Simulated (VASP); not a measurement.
Write the native input for VASP 6.6.1 that does the following.

```yaml
Task: single point
Functional: PBE
Potentials_or_basis: VASP PAW PBE potentials, release 64 (Mn_pv, O)
Cutoff: 520 eV
k_mesh: 14 × 14 × 14
Occupations: fermi-dirac, width 0.0612256 eV
Spin: no spin polarisation
Dipole_correction: no
Further_INCAR_settings: ALGO = Normal; EDIFF = 1e-06; NBANDS = 20
```

The structure of MnO2 (fluorite type) lies in POSCAR:

```
MnO2
1.0
    0.0000000000      2.3251941590      2.3251941590
    2.3251941590      0.0000000000      2.3251941590
    2.3251941590      2.3251941590      0.0000000000
Mn O
1 2
Direct
    0.0000000000      0.0000000000      0.0000000000
    0.2500000000      0.2500000000      0.2500000000
    0.7500000000      0.7500000000      0.7500000000
```

These files were run (other wordings do the same):

INCAR

```
PREC = Accurate
ENCUT = 520
EDIFF = 1E-6
ISMEAR = -1
SIGMA = 0.06122561905347299
LREAL = False
LASPH = True
NELM = 80
ALGO = Normal
ISIF = 2
LWAVE = False
LCHARG = False
GGA = PE
NBANDS = 20
```

KPOINTS

```
Automatic mesh
0
Gamma
  14 14 14
```

Potentials or basis: VASP PAW PBE potentials, release 64 (Mn_pv, O).

The run is started by

```bash
$ cat potpaw_PBE.64/Mn_pv/POTCAR potpaw_PBE.64/O/POTCAR > POTCAR
$ mpirun -np 1 vasp_std > vasp.out
```

It gave:

```json
{"Pressure": "-4.3 GPa"}
```

Caveat: an odd number of electrons without spin polarisation forces a metal; a magnetic or distorted state may lie lower; the run has no spin polarisation.

Wall time 26 s on 1 thread of Intel(R) Xeon(R) Platinum 8559C (Emerald Rapids), on a shared host, peak memory 0.17 GiB.
